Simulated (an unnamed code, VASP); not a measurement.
## One calculation of Si2Bi2S, two programs

```
Si Bi S
1.0
     4.03654    0.00000    0.00000
    -2.01827    3.49574    0.00000
     0.00000    0.00000    9.02159
Si Bi S
2 2 1
Cartesian
  0.0000 0.0000 3.1205
  0.0000 0.0000 5.9010
  0.0000 0.0000 1.4170
  0.0000 0.0000 7.6046
  0.0000 0.0000 4.5108
```

Alike in both runs: task single point; functional PBE; k mesh 6 × 6 × 2; occupations gaussian, width 0.1 eV; no spin polarisation.

```csv
,VASP,unnamed code
version,VASP 6.6.1,unnamed code
potentials or method,"VASP PAW PBE potentials, release 64 (Si, Bi_d, S)","scalar-relativistic, plane waves, PAW"
plane-wave cutoff (eV),520,420
valence electrons in the cell,44,44
```

VASP gave:

```
gap on the k mesh at the Fermi level (eV) : none
rms of the force components (eV/Å)        : 17.060
```

**Question.** Estimate the unnamed code's values.

**Answer.** gap on the k mesh at the Fermi level (eV): none; rms of the force components (eV/Å): 16.630.

Atom by atom the forces differ by 0.467 eV/Å (rms over components). A gap of «none» marks a metal or a gap that the smearing closes.

Neither program's run includes spin-orbit coupling.

Time and hardware:

- unnamed code: 6.1 s of wall time on 1 thread of an Intel Xeon at 2.5 GHz (Skylake/Cascade Lake), started by `dft run input.yaml --threads 1 --pin off --max-ram 2560MiB --backend cpu --events-out ev --progress --plain --runs-dir out`.

Each time is that of a single run on a host shared with other jobs, which can slow it. A time includes anything else that the run computed. The unnamed code was a development build. These times show the scale of the cost.
